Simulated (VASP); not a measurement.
# SbS (Immm) in VASP: single point with PBE

Aim: the single point of SbS with PBE.

Program: VASP 6.6.1. These are calculated values, not measurements. Logs are shortened: lines on timing, memory, paths and dates and some standing lists are left out, and cuts for length are marked.

## 1. The cell of the first run

The structure is orthorhombic, space group Immm (No. 71). Conventional cell: a = 3.578 Å, b = 4.581 Å, c = 5.733 Å, α = 90.00°, β = 90.00°, γ = 90.00°. Sb (site symmetry mmm) has 6 S at 2.87 to 2.91 Å and 2 Sb at 3.58 Å within 3.8 Å. S (site symmetry mmm) has 6 Sb at 2.87 to 2.91 Å and 2 S at 3.58 Å within 3.8 Å.

## 2. Single point, PBE

INCAR reads:

```
ALGO = Normal ; EDIFF = 1E-6
ENCUT = 500 ; GGA = PE
GGA_COMPAT = False ; ISIF = 2
ISMEAR = -1 ; LASPH = True
LCHARG = False ; LREAL = False
LWAVE = False ; NBANDS = 12
NELM = 120 ; PREC = Accurate
SIGMA = 0.15
```

KPOINTS reads:

```
k-points
0
Gamma
  20 20 20
```

POSCAR reads:

```
SbS
1.0
   -1.7890152621      2.2903064865      2.8665410857
    1.7890152621     -2.2903064865      2.8665410857
    1.7890152621      2.2903064865     -2.8665410857
Sb S
1 1
Direct
    0.5000000000      0.0000000000      0.5000000000
    0.0000000000      0.5000000000      0.5000000000
```

Potentials or basis: VASP PAW PBE potentials, release 64 (Sb, S).

The run is started by

```console
cat potpaw_PBE.64/Sb/POTCAR potpaw_PBE.64/S/POTCAR > POTCAR
mpirun -np 1 vasp_std > vasp.out
```

OUTCAR:

```text
EDIFF = 1E-6
   ENCUT = 500
   GGA = PE
   ISIF = 2
   ISMEAR = -1
   LASPH = True
   LREAL = False
   NELM = 120
   PREC = Accurate

 ion  position               nearest neighbor table
   1  0.500  0.000  0.500-   2 2.87   2 2.87   2 2.91   2 2.91   2 2.91   2 2.91
   2  0.000  0.500  0.500-   1 2.87   1 2.87   1 2.91   1 2.91   1 2.91   1 2.91

  LATTYP: Found a body centered orthorhombic cell.
 ALAT       =     3.5780305242
 B/A-ratio  =     1.2802051134
 C/A-ratio  =     1.6023010795

  Lattice vectors:

 A1 = (  -1.7890152621,   2.2903064865,   2.8665410857)
 A2 = (   1.7890152621,  -2.2903064865,   2.8665410857)
 A3 = (   1.7890152621,   2.2903064865,  -2.8665410857)

Analysis of symmetry for initial positions (statically):
=====================================================================
 Subroutine PRICEL returns:
 Original cell was already a primitive cell.

 Routine SETGRP: Setting up the symmetry group for a
 body centered orthorhombic supercell.

 Subroutine GETGRP returns: Found  8 space group operations
 (whereof  8 operations were pure point group operations)
 out of a pool of  8 trial point group operations.

The static configuration has the point symmetry D_2h.

Analysis of symmetry for dynamics (positions and initial velocities):
=====================================================================
 Subroutine PRICEL returns:
 Original cell was already a primitive cell.

 Routine SETGRP: Setting up the symmetry group for a
 body centered orthorhombic supercell.

 Subroutine GETGRP returns: Found  8 space group operations
 (whereof  8 operations were pure point group operations)
 out of a pool of  8 trial point group operations.

The dynamic configuration has the point symmetry D_2h.

 Subroutine INISYM returns: Found  8 space group operations
 (whereof  8 operations are pure point group operations),
 and found     1 'primitive' translations

----------------------------------------------------------------------------------------

                                     Primitive cell

  volume of cell :      46.9814

  direct lattice vectors                    reciprocal lattice vectors
    -1.789015262  2.290306487  2.866541086     0.000000000  0.218311393  0.174426246
     1.789015262 -2.290306487  2.866541086     0.279483362  0.000000000  0.174426246
     1.789015262  2.290306487 -2.866541086     0.279483362  0.218311393  0.000000000

  length of vectors
[... 89 lines left out ...]
   ISYM   =      2    0-nonsym 1-usesym 2-fastsym
   POTIM  = 0.5000    time-step for ionic-motion
   TEBEG  =    0.0;   TEEND  =   0.0 temperature during run
   PSTRESS=    0.0 pullay stress
   NELECT =      11.0000    total number of electrons
   NUPDOWN=      -1.0000    fix difference up-down
   EMIN   =  10.00;   EMAX   =-10.00  energy-range for DOS
   EFERMI =   0.00;   METHOD = LEGACY
   ISMEAR =    -1;   SIGMA  =   0.15  broadening in eV -4-tet -1-fermi 0-gaus
   EFERMI_NEDOS =   21; number of points for ismear=-14 and -15
   IALGO  =     38    algorithm
   IMIX   =      4    mixing-type and parameters
     AMIX     =   0.40;   BMIX     =  1.00
     AMIX_MAG =   1.60;   BMIX_MAG =  1.00
  volume/ion in A,a.u.               =      23.49       158.52
  Fermi-wavevector in a.u.,A,eV,Ry     =   1.009014  1.906760 13.852213  1.018109
  Thomas-Fermi vector in A             =   2.141916
   LORBIT       =      0    0 simple, 1 ext, 2 COOP (PROOUT), +10 PAW based schemes
   GGA     = PE    functional components
   LHFCALC =     F    Hartree Fock is set to
   AEXX    =    0.0000 exact exchange contribution
   IVDW    =     0    specifies the selected vdW correction
   LEPSILON=     F    determine dielectric tensor
   LRPA    =     F    only Hartree local field effects (RPA)
 non-spin polarized calculation
  energy-cutoff  :      500.00
  volume of cell :       46.98
 maximum number of plane-waves:      1221
 NGX is ok and might be reduce to    30

 number of electron      10.9999999 magnetization

 Free energy of the ion-electron system (eV)
  ---------------------------------------------------
  ext. energy  EPLUGINS =         0.00000000
  ---------------------------------------------------
  free energy    TOTEN  =        -8.21143359 eV

  energy without entropy =       -8.13344082  energy(sigma->0) =       -8.17243720

 E-fermi :   7.4363     XC(G=0):  -9.9888

 val. band max:        7.4362566885   @ k =   0.2500   0.2500  -0.0000
 cond. band min:       7.4423690990   @ k =  -0.0500  -0.3000   0.0500
 fundamental gap:      0.0061124105
 Fermi energy:         7.4362962934

 k-point     1 :       0.0000    0.0000    0.0000
  band No.  band energies     occupation
      1      -7.5858      2.00000
      2       0.0675      2.00000
      3       3.1942      2.00000
      4       3.8111      2.00000
      5       5.3859      2.00000
      6      10.1547      0.00000
      7      10.5605      0.00000
      8      10.8433      0.00000
      9      11.0704      0.00000
     10      13.1529      0.00000
     11      14.4893      0.00000
     12      14.5284      0.00000
[... 331 lines left out ...]
 k-point    24 :      -0.4000    0.0500    0.0000
  band No.  band energies     occupation
      1      -6.5256      2.00000
      2      -2.9217      2.00000
      3       4.0186      2.00000
      4       5.1320      2.00000
      5       5.9636      1.99989
      6       7.4025      1.11205
      7       7.9405      0.06705
      8       8.9090      0.00011
      9      14.0272      0.00000
     10      14.6690      0.00000
     11      15.8292      0.00000
     12      17.0303      0.00000

 [... further k-points ...]

------------------------ aborting loop because EDIFF is reached ----------------------------------------

  FORCE on cell =-STRESS in cart. coord.  units (eV):
  Direction    XX          YY          ZZ          XY          YZ          ZX
  --------------------------------------------------------------------------------------
  -------------------------------------------------------------------------------------
  Total       -0.0652060     -0.0784107     -0.0664928      0.0000000      0.0000000      0.0000000
  in kB       -2.2236805     -2.6739912     -2.2675648      0.0000000      0.0000000      0.0000000
  external PRESSURE =      -2.3884122 kB  Pullay stress =       0.0000000 kB

 VOLUME and BASIS-vectors are now :
 -----------------------------------------------------------------------------
  energy-cutoff  :      500.00
  volume of cell :       46.98
      direct lattice vectors                 reciprocal lattice vectors
    -1.789015262  2.290306487  2.866541086     0.000000000  0.218311393  0.174426246
     1.789015262 -2.290306487  2.866541086     0.279483362  0.000000000  0.174426246
     1.789015262  2.290306487 -2.866541086     0.279483362  0.218311393  0.000000000

 POSITION                                       TOTAL-FORCE (eV/Angst)
 -----------------------------------------------------------------------------------
      0.00000      2.29031      0.00000         0.000000     -0.000000      0.000000
      1.78902      0.00000      0.00000        -0.000000      0.000000     -0.000000
 -----------------------------------------------------------------------------------
    total drift:                                0.000000      0.000000     -0.000000

  FREE ENERGIE OF THE ION-ELECTRON SYSTEM (eV)
  ---------------------------------------------------
  free  energy   TOTEN  =        -8.2114335911 eV

  energy  without entropy=       -8.1334408167  energy(sigma->0) =       -8.17243720
```

stdout:

```text
POSCAR found type information on POSCAR SbS
 POSCAR found :  2 types and       2 ions
 scaLAPACK will be used
 LDA part: xc-table for (Slater+PW92), standard interpolation
 POSCAR, INCAR and KPOINTS ok, starting setup
 FFT: planning ... GRIDC
 FFT: planning ... GRID_SOFT
 FFT: planning ... GRID
 WAVECAR not read
 entering main loop
```

Wall time 9.6 min (1 thread of Oxide Virtual Turin-like, shared host); peak memory 0.66 GiB.

Results:

| Quantity | Value |
| --- | --- |
| Free energy | -8.2114 eV |
| Pressure | -0.2 GPa |
| Band gap on the k mesh | zero (an odd number of electrons rules out a gap without spin polarisation) |

Caveat: spin-orbit coupling is left out, which moves the levels of the heavy elements; an odd number of electrons without spin polarisation forces a metal; a magnetic or distorted state may lie lower.
